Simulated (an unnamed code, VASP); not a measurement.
## One calculation of ScF6, two programs

```xyz
7
Lattice="-3.0666 3.0666 3.0666 3.0666 -3.0666 3.0666 3.0666 3.0666 -3.0666" Properties=species:S:1:pos:R:3 pbc="T T T"
Sc    0.0000    0.0000    0.0000
F     0.0000    0.0000    4.1295
F     0.0000    0.0000    2.0037
F     2.0037    0.0000    0.0000
F     4.1295    0.0000    0.0000
F     0.0000    4.1295    0.0000
F     0.0000    2.0037    0.0000
```

Change from the starting cell: species swapped into the SF6 type (Im-3m, No. 229).

Alike in both runs: functional PBE; k mesh 4 × 4 × 4; occupations gaussian, width 0.2 eV; no spin polarisation.

The unnamed code relaxed the structure, and its values are those at the end. VASP's run is a single point on that final structure, the one shown.

```csv
,VASP,unnamed code
version,VASP 6.6.1,unnamed code
potentials or method,"VASP PAW PBE potentials, release 64 (Sc_sv, F)","scalar-relativistic, plane waves, PAW"
plane-wave cutoff (eV),600,420
valence electrons in the cell,53,53
```

|  | VASP | unnamed code | unnamed code less VASP |
| --- | --- | --- | --- |
| gap on the k mesh at the Fermi level (eV) | none | none | - |
| pressure (GPa) | 0.7 | 0.5 | -0.11 |
| rms of the force components (eV/Å) | 0.049 | 0.009 | -0.0397 |

A gap of «none» marks a metal or a gap that the smearing closes.

The k mesh is coarse, so the values compare programs but aren't converged.

Cost of the runs:

- unnamed code: 7.6 s of wall time on 1 thread of an AMD EPYC 9R45 (Zen 5), started by `dft run input.yaml --threads 1 --pin off --max-ram 2560MiB --backend cpu --events-out ev --progress --plain --runs-dir out`.

Each time is that of a single run on a host shared with other jobs, which can slow it. The unnamed code's time covers its whole relaxation, of 10 steps. The unnamed code was a development build.
